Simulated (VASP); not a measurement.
# TaS2 (P-3m1) in VASP: further runs

The runs below take TaS2 through single point, relaxation of cell and atoms, with PBE+D3(BJ).

All numbers are computed with VASP 6.6.1; they aren't measurements. Logs are shortened: lines on timing, memory, paths and dates and some standing lists are left out, and cuts for length are marked.

## 1. The cell of the first run

It takes space group P-3m1 (No. 164, trigonal). The conventional cell has a = 3.329 Å, b = 3.329 Å, c = 5.791 Å, α = 90.00°, β = 90.00°, γ = 120.00°. Within 3.4 Å of Ta (site symmetry -3m) lie 6 S at 2.47 Å and 6 Ta at 3.33 Å. S (site symmetry 3m) has 3 Ta at 2.47 Å and 9 S at 3.32 to 3.33 Å within 3.4 Å.

## 2. Single point, PBE+D3(BJ)

File INCAR:

```
PREC     = Accurate       # precision mode
ENCUT    = 500            # plane-wave cutoff, eV
EDIFF    = 1E-6           # SCF threshold, eV
ISMEAR   = 0              # smearing method
SIGMA    = 0.1            # smearing width, eV
LREAL    = False          # projectors in reciprocal space
LASPH    = True           # aspherical terms in the spheres
NELM     = 120            # most SCF steps
ALGO     = Normal         # electronic algorithm
ISIF     = 2              # what is computed and relaxed
LWAVE    = False          # write WAVECAR
LCHARG   = False          # write CHGCAR
GGA      = PE             # functional
IVDW     = 12             # dispersion correction
NBANDS   = 18             # bands
GGA_COMPAT= False
```

File KPOINTS:

```
regular mesh
0
Gamma
  9 9 4
```

File POSCAR:

```
TaS2
1.0
    3.3292031878      0.0000000000      0.0000000000
   -1.6646015939      2.8831745350      0.0000000000
    0.0000000000      0.0000000000      5.7914761752
Ta S
1 2
Direct
    0.0000000000      0.0000000000      0.0000000000
    0.3333333333      0.6666666667      0.2667539904
    0.6666666667      0.3333333333      0.7332460096
```

Potentials or basis: VASP PAW PBE potentials, release 64 (Ta_pv, S).

On the command line:

```console
> cat potpaw_PBE.64/Ta_pv/POTCAR potpaw_PBE.64/S/POTCAR > POTCAR
> mpirun -np 1 vasp_std > vasp.out
```

OUTCAR:

```text
PREC = Accurate
   ENCUT = 500
   EDIFF = 1E-6
   ISMEAR = 0
   LREAL = False
   LASPH = True
   NELM = 120
   ISIF = 2
   GGA = PE
   IVDW = 12
 IVDW          = 12

 ion  position               nearest neighbor table
   1  0.000  0.000  0.000-   2 2.47   3 2.47   3 2.47   2 2.47   3 2.47   2 2.47
   2  0.333  0.667  0.267-   1 2.47   1 2.47   1 2.47
   3  0.667  0.333  0.733-   1 2.47   1 2.47   1 2.47

  LATTYP: Found a hexagonal cell.
 ALAT       =     3.3292031878
 C/A-ratio  =     1.7395982908

  Lattice vectors:

 A1 = (   3.3292031878,   0.0000000000,   0.0000000000)
 A2 = (  -1.6646015939,   2.8831745350,   0.0000000000)
 A3 = (   0.0000000000,   0.0000000000,   5.7914761752)

Analysis of symmetry for initial positions (statically):
=====================================================================
 Subroutine PRICEL returns:
 Original cell was already a primitive cell.

 Routine SETGRP: Setting up the symmetry group for a
 hexagonal supercell.

 Subroutine GETGRP returns: Found 12 space group operations
 (whereof 12 operations were pure point group operations)
 out of a pool of 24 trial point group operations.

The static configuration has the point symmetry D_3d.

Analysis of symmetry for dynamics (positions and initial velocities):
=====================================================================
 Subroutine PRICEL returns:
 Original cell was already a primitive cell.

 Routine SETGRP: Setting up the symmetry group for a
 hexagonal supercell.

 Subroutine GETGRP returns: Found 12 space group operations
 (whereof 12 operations were pure point group operations)
 out of a pool of 24 trial point group operations.

The dynamic configuration has the point symmetry D_3d.

 Subroutine INISYM returns: Found 12 space group operations
 (whereof 12 operations are pure point group operations),
 and found     1 'primitive' translations

----------------------------------------------------------------------------------------

                                     Primitive cell

  volume of cell :      55.5905

  direct lattice vectors                    reciprocal lattice vectors
     3.329203188  0.000000000  0.000000000     0.300372174  0.173419956  0.000000000
    -1.664601594  2.883174535  0.000000000     0.000000000  0.346839911  0.000000000
     0.000000000  0.000000000  5.791476175     0.000000000  0.000000000  0.172667550

  length of vectors
     3.329203188  3.329203188  5.791476175     0.346839911  0.346839911  0.172667550

[... 81 lines left out ...]
   NELM   =    120;   NELMIN=  2; NELMDL= -5     # of ELM steps
   EDIFF  = 0.1E-05   stopping-criterion for ELM
   LREAL  =      F    real-space projection
   EDIFFG = 0.1E-04   stopping-criterion for IOM
   NSW    =      0    number of steps for IOM
   IBRION =     -1    ionic relax: 0-MD 1-quasi-New 2-CG
   NFREE  =      0    steps in history (QN), initial steepest desc. (CG)
   ISIF   =      2    stress and relaxation
   ISYM   =      2    0-nonsym 1-usesym 2-fastsym
   POTIM  = 0.5000    time-step for ionic-motion
   TEBEG  =    0.0;   TEEND  =   0.0 temperature during run
   PSTRESS=    0.0 pullay stress
   NELECT =      23.0000    total number of electrons
   NUPDOWN=      -1.0000    fix difference up-down
   EMIN   =  10.00;   EMAX   =-10.00  energy-range for DOS
   EFERMI =   0.00;   METHOD = LEGACY
   ISMEAR =     0;   SIGMA  =   0.10  broadening in eV -4-tet -1-fermi 0-gaus
   EFERMI_NEDOS =   21; number of points for ismear=-14 and -15
   IALGO  =     38    algorithm
   IMIX   =      4    mixing-type and parameters
     AMIX     =   0.40;   BMIX     =  1.00
     AMIX_MAG =   1.60;   BMIX_MAG =  1.00
  volume/ion in A,a.u.               =      18.53       125.05
  Fermi-wavevector in a.u.,A,eV,Ry     =   1.219880  2.305240 20.246943  1.488108
  Thomas-Fermi vector in A             =   2.355117
   LORBIT       =      0    0 simple, 1 ext, 2 COOP (PROOUT), +10 PAW based schemes
   GGA     = PE    functional components
   LHFCALC =     F    Hartree Fock is set to
   AEXX    =    0.0000 exact exchange contribution
   IVDW    =    12    specifies the selected vdW correction
   LEPSILON=     F    determine dielectric tensor
   LRPA    =     F    only Hartree local field effects (RPA)
 non-spin polarized calculation
 Gauss-broadening in eV      SIGMA  =   0.10
  energy-cutoff  :      500.00
  volume of cell :       55.59
 maximum number of plane-waves:      1437
   NGX = 13   NGY = 13   NGZ = 21

 number of electron      22.9999998 magnetization

 Free energy of the ion-electron system (eV)
  ---------------------------------------------------
  ext. energy  EPLUGINS =         0.00000000
  ---------------------------------------------------
  free energy    TOTEN  =       -23.07714071 eV

  energy without entropy =      -23.06747291  energy(sigma->0) =      -23.07230681

 E-fermi :   5.9032     XC(G=0): -10.7458

 val. band max:        5.8901991435   @ k =   0.0000   0.0000   0.0000
 cond. band min:       5.9134112403   @ k =   0.1111   0.1111   0.0000
 fundamental gap:      0.0232120968
 Fermi energy:         5.9031730183

 k-point     1 :       0.0000    0.0000    0.0000
  band No.  band energies     occupation
      1     -29.3278      2.00000
      2     -29.3075      2.00000
      3     -29.3075      2.00000
      4      -9.1226      2.00000
      5      -7.0715      2.00000
      6      -1.2088      2.00000
[... 481 lines left out ...]
      5      -7.1213      2.00000
      6       0.0377      2.00000
[... 10 lines left out ...]
     17      12.1531      0.00000
     18      13.2174      0.00000

 [... further k-points ...]

------------------------ aborting loop because EDIFF is reached ----------------------------------------

 Edisp (eV)   -1.27586

 E8    (eV) :    -0.5462

  FORCE on cell =-STRESS in cart. coord.  units (eV):
  Direction    XX          YY          ZZ          XY          YZ          ZX
  --------------------------------------------------------------------------------------
  -------------------------------------------------------------------------------------
  Total      -0.03517    -0.03517     0.03101     0.00000     0.00000     0.00000
  in kB      -1.01376    -1.01376     0.89366     0.00000     0.00000     0.00000
  external pressure =       -0.38 kB  Pullay stress =        0.00 kB

 VOLUME and BASIS-vectors are now :
 -----------------------------------------------------------------------------
  energy-cutoff  :      500.00
  volume of cell :       55.59
      direct lattice vectors                 reciprocal lattice vectors
     3.329203188  0.000000000  0.000000000     0.300372174  0.173419956  0.000000000
    -1.664601594  2.883174535  0.000000000     0.000000000  0.346839911  0.000000000
     0.000000000  0.000000000  5.791476175     0.000000000  0.000000000  0.172667550

 POSITION                                       TOTAL-FORCE (eV/Angst)
 -----------------------------------------------------------------------------------
      0.00000      0.00000      0.00000         0.000000     -0.000000      0.000000
     -0.00000      1.92212      1.54490        -0.000000      0.000000      0.009208
      1.66460      0.96106      4.24658         0.000000     -0.000000     -0.009208
 -----------------------------------------------------------------------------------
    total drift:                                0.000000     -0.000000      0.000000

  FREE ENERGIE OF THE ION-ELECTRON SYSTEM (eV)
  ---------------------------------------------------
  free  energy   TOTEN  =       -24.3529991014 eV

  energy  without entropy=      -24.3433313007  energy(sigma->0) =      -24.34816520
```

OSZICAR:

```text
N       E                     dE             d eps       ncg     rms          rms(c)
DAV:   1     0.147783329669E+03    0.14778E+03   -0.11270E+04  1548   0.113E+03
DAV:   2    -0.181099419444E+02   -0.16589E+03   -0.16229E+03  1992   0.287E+02
DAV:   3    -0.245611928291E+02   -0.64513E+01   -0.64073E+01  2016   0.542E+01
DAV:   4    -0.246303169584E+02   -0.69124E-01   -0.69069E-01  2002   0.615E+00
DAV:   5    -0.246313856048E+02   -0.10686E-02   -0.10685E-02  1928   0.758E-01    0.196E+01
DAV:   6    -0.232054211962E+02    0.14260E+01   -0.60509E+00  1732   0.148E+01    0.102E+01
DAV:   7    -0.230941915839E+02    0.11123E+00   -0.80918E-01  1718   0.503E+00    0.472E+00
DAV:   8    -0.230799547250E+02    0.14237E-01   -0.16772E-01  1900   0.257E+00    0.109E+00
DAV:   9    -0.230772519510E+02    0.27028E-02   -0.96226E-03  1908   0.705E-01    0.486E-01
DAV:  10    -0.230771152321E+02    0.13672E-03   -0.26429E-03  1826   0.314E-01    0.118E-01
DAV:  11    -0.230771190265E+02   -0.37944E-05   -0.29096E-04  1670   0.956E-02    0.343E-02
DAV:  12    -0.230771397835E+02   -0.20757E-04   -0.31172E-05  1760   0.403E-02    0.134E-02
DAV:  13    -0.230771407090E+02   -0.92545E-06   -0.69241E-06  1886   0.180E-02
   1 F= -.24352999E+02 E0= -.24348165E+02  d E =-.966780E-02
```

Wall time 41 s (1 thread of Intel Xeon 8259CL, shared host); peak memory 0.19 GiB.

Results:

| Property | Result |
| --- | --- |
| Free energy | -24.3530 eV |
| Pressure | 0.0 GPa |
| Largest force | 0.009 eV/Å |
| Band gap on the k mesh | zero (an odd number of electrons rules out a gap without spin polarisation) |
| Dispersion energy per atom | -0.425 eV |

Forces on the atoms (eV/Å):
```
Ta   0.000  0.000  0.000
S    0.000  0.000  0.009
S    0.000  0.000 -0.009
```

Stress tensor (GPa, compression positive):
```
-0.10  0.00  0.00
 0.00 -0.10  0.00
 0.00  0.00  0.09
```

Levels at points of the mesh, in eV from the Fermi level:
| k point | band 10 | band 11 | band 12 | band 13 | band 14 | band 15 |
| --- | --- | --- | --- | --- | --- | --- |
| (0.00, 0.00, 0.00) | -0.56 | -0.56 | -0.01 | 0.23 | 0.23 | 3.73 |
| (0.00, 0.00, 0.50) | -0.78 | -0.78 | 0.19 | 0.19 | 1.10 | 4.30 |

Caveat: spin-orbit coupling is left out, which moves the levels of the heavy elements; an odd number of electrons without spin polarisation forces a metal; a magnetic or distorted state may lie lower.

## 3. Single point, PBE+D3(BJ)

File INCAR:

```
ALGO = Normal ; EDIFF = 1E-6
ENCUT = 500 ; GGA = PE
GGA_COMPAT = False ; ISIF = 2
ISMEAR = 0 ; IVDW = 12
LASPH = True ; LCHARG = False
LREAL = False ; LWAVE = False
NBANDS = 18 ; NELM = 120
PREC = Accurate ; SIGMA = 0.1
```

File KPOINTS:

```
k-points
0
Gamma
  15 15 8
```

File POSCAR:

```
TaS2
1.0
    3.3283270082      0.0000000000      0.0000000000
   -1.6641635041      2.8824157412      0.0000000000
    0.0000000000      0.0000000000      5.7868361106
Ta S
1 2
Direct
    0.0000000000      0.0000000000      0.0000000000
    0.3333333333      0.6666666667      0.2669984519
    0.6666666667      0.3333333333      0.7330015481
```

Potentials or basis: VASP PAW PBE potentials, release 64 (Ta_pv, S).

On the command line:

```console
> cat potpaw_PBE.64/Ta_pv/POTCAR potpaw_PBE.64/S/POTCAR > POTCAR
> mpirun -np 1 vasp_std > vasp.out
```

It took 3 min on 1 thread of Intel Xeon 8259CL, shared host; peak memory 0.3 GiB.

The run converged. Its results:

```yaml
Free_energy: -24.3578 eV
Pressure: 0.0 GPa
Band_gap_on_the_k_mesh: zero (an odd number of electrons rules out a gap without spin polarisation)
Dispersion_energy_per_atom: -0.426 eV
```

Levels at points of the mesh, in eV from the Fermi level:
```tsv
k point	band 9	band 10	band 11	band 12	band 13	band 14	band 15	band 16
(0.00, 0.00, 0.00)	-1.11	-0.60	-0.60	-0.05	0.20	0.20	3.69	3.69
(0.00, 0.00, 0.50)	-3.75	-0.83	-0.83	0.16	0.16	1.06	4.26	4.26
```

Caveat: spin-orbit coupling is left out, which moves the levels of the heavy elements; an odd number of electrons without spin polarisation forces a metal; a magnetic or distorted state may lie lower.

## 4. Relaxation of cell and atoms, PBE+D3(BJ)

File INCAR:

```
PREC = Accurate
ENCUT = 500
EDIFF = 1E-7
ISMEAR = 0
SIGMA = 0.1
LREAL = F
LASPH = T
NELM = 120
ALGO = Normal
ISIF = 3
LWAVE = F
LCHARG = F
GGA = PE
IVDW = 12
IBRION = 2
NSW = 100
EDIFFG = -0.005
GGA_COMPAT = F
NELMIN = 4
```

File KPOINTS:

```
Automatic mesh
0
Gamma
  15 15 8
```

File POSCAR:

```
TaS2
1.0
    3.3292031878      0.0000000000      0.0000000000
   -1.6646015939      2.8831745350      0.0000000000
    0.0000000000      0.0000000000      5.7914761752
Ta S
1 2
Direct
    0.0000000000      0.0000000000      0.0000000000
    0.3333333333      0.6666666667      0.2667539904
    0.6666666667      0.3333333333      0.7332460096
```

On the command line:

```console
> cat potpaw_PBE.64/Ta_pv/POTCAR potpaw_PBE.64/S/POTCAR > POTCAR
> mpirun -np 1 vasp_std > vasp.out
```

Wall time 9.5 min (1 thread of Intel Xeon 8259CL, shared host); peak memory 0.29 GiB.

The run converged. Its results:

- Free energy: -24.3578 eV
- Relaxed volume: 18.50 Å³/atom
- Relaxed cell: a = 3.327 Å, b = 3.327 Å, c = 5.789 Å, α = 90.00°, β = 90.00°, γ = 120.00°
- Space group after relaxing (to 0.1 Å): P-3m1 (No. 164)
- Energy gained by relaxing: 0.0 meV/atom
- Ionic steps: 7
- Pressure after relaxing: 0.0 GPa
- Band gap on the k mesh: zero (an odd number of electrons rules out a gap without spin polarisation)
- Dispersion energy per atom: -0.426 eV

Forces in eV/Å, atoms in the order of the input:
```
Ta   0.000  0.000  0.000
S    0.000  0.000  0.003
S    0.000  0.000 -0.003
```

Final structure:
```cif
data_structure
_symmetry_space_group_name_H-M 'P 1'
_symmetry_Int_Tables_number 1
_cell_length_a 3.3273
_cell_length_b 3.3273
_cell_length_c 5.7893
_cell_angle_alpha 90.000
_cell_angle_beta 90.000
_cell_angle_gamma 120.000
_cell_volume 55.51
loop_
_atom_site_label
_atom_site_type_symbol
_atom_site_fract_x
_atom_site_fract_y
_atom_site_fract_z
_atom_site_occupancy
Ta1 Ta 0.00000 0.00000 0.00000 1
S1 S 0.33333 0.66667 0.26697 1
S2 S 0.66667 0.33333 0.73303 1
```

Levels at points of the mesh, in eV from the Fermi level:
| k point | band 10 | band 11 | band 12 | band 13 | band 14 | band 15 |
| --- | --- | --- | --- | --- | --- | --- |
| (0.00, 0.00, 0.00) | -0.59 | -0.59 | -0.06 | 0.20 | 0.20 | 3.69 |
| (0.00, 0.00, 0.50) | -0.82 | -0.82 | 0.16 | 0.16 | 1.06 | 4.26 |

Caveat: spin-orbit coupling is left out, which moves the levels of the heavy elements; an odd number of electrons without spin polarisation forces a metal; a magnetic or distorted state may lie lower.

## 5. The runs side by side

```tsv
task	cell	k mesh	gap on the mesh (eV)	pressure (GPa)
single point	a = 3.329, b = 3.329, c = 5.791 Å, angles 90.0, 90.0, 120.0°, 3 atoms, atomic positions A	9 × 9 × 4	none	0.0
single point	a = 3.328, b = 3.328, c = 5.787 Å, angles 90.0, 90.0, 120.0°, 3 atoms, atomic positions B	15 × 15 × 8	none	0.0
relaxation of cell and atoms	relaxed from a = 3.329, b = 3.329, c = 5.791 Å, angles 90.0, 90.0, 120.0°, 3 atoms, atomic positions A	15 × 15 × 8	none	0.0
```

Alike in all rows: level PBE+D3(BJ); potentials or basis VASP PAW PBE potentials, release 64 (Ta_pv, S); no spin polarisation; cutoff (eV) 500; smearing gaussian 0.1 eV.

Caveats: spin-orbit coupling is left out, which moves the levels of the heavy elements; an odd number of electrons without spin polarisation forces a metal; a magnetic or distorted state may lie lower.

Total energies depend on the potentials used, so only differences within one code and one set of settings carry meaning.

The gap in the log of VASP goes by the Fermi energy; the results here count the filled bands.